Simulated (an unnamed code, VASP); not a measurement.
**Two plane-wave programs on NaH6Rh**

```
CELL_PARAMETERS angstrom
4.40556 0.00000 0.00000
0.00000 4.40556 0.00000
0.00000 0.00000 4.40556
ATOMIC_POSITIONS crystal
Na 0.50000 0.50000 0.50000
H 0.00000 0.50000 0.74995
H 0.50000 0.25005 0.00000
H 0.74995 0.00000 0.50000
H 0.00000 0.50000 0.25005
H 0.50000 0.74995 0.00000
H 0.25005 0.00000 0.50000
Rh 0.00000 0.00000 0.00000
```

Change from the starting cell: species swapped into the Nb6AlGe type (Pm-3, No. 200).

Alike in both runs: task relaxation of cell and atoms; functional PBE; k mesh 4 × 4 × 4; occupations gaussian, width 0.1 eV; no spin polarisation.

|  | VASP | unnamed code |
| --- | --- | --- |
| version | VASP 6.6.1 | unnamed code |
| potentials or method | VASP PAW PBE potentials, release 64 (Na_pv, H, Rh_pv), cutoff 600 eV | scalar-relativistic, plane waves, PAW |
| valence electrons in the cell | 28 | 32 |

|  | VASP | unnamed code | unnamed code less VASP |
| --- | --- | --- | --- |
| gap on the k mesh at the Fermi level, each at its own relaxed structure (eV) | none | none | - |
| relaxed volume (Å³/atom) | 7.82 | 7.95 | +0.130 |
| relaxed length of the cell vector where the two differ most in proportion (Å) | 3.969 | 3.991 | +0.0219 |

A gap of «none» marks a metal or a gap that the smearing closes. VASP's potentials hold 28 valence electrons a cell and the unnamed code's 32, so a difference there can come from the potentials and not from the codes.

Noted on VASP's run: the volume moved by over 15 %.

How long it took:

- unnamed code: 13 s of wall time on 1 thread of an Arm Neoverse V2, started by `dft run input.yaml --threads 1 --pin off --max-ram 2048MiB --backend cpu --events-out ev --progress --plain --runs-dir out`.

Each time is that of a single run on a host shared with other jobs, which can slow it. The unnamed code's time covers its whole relaxation, of 10 steps. The unnamed code was a development build. These times show the scale of the cost.
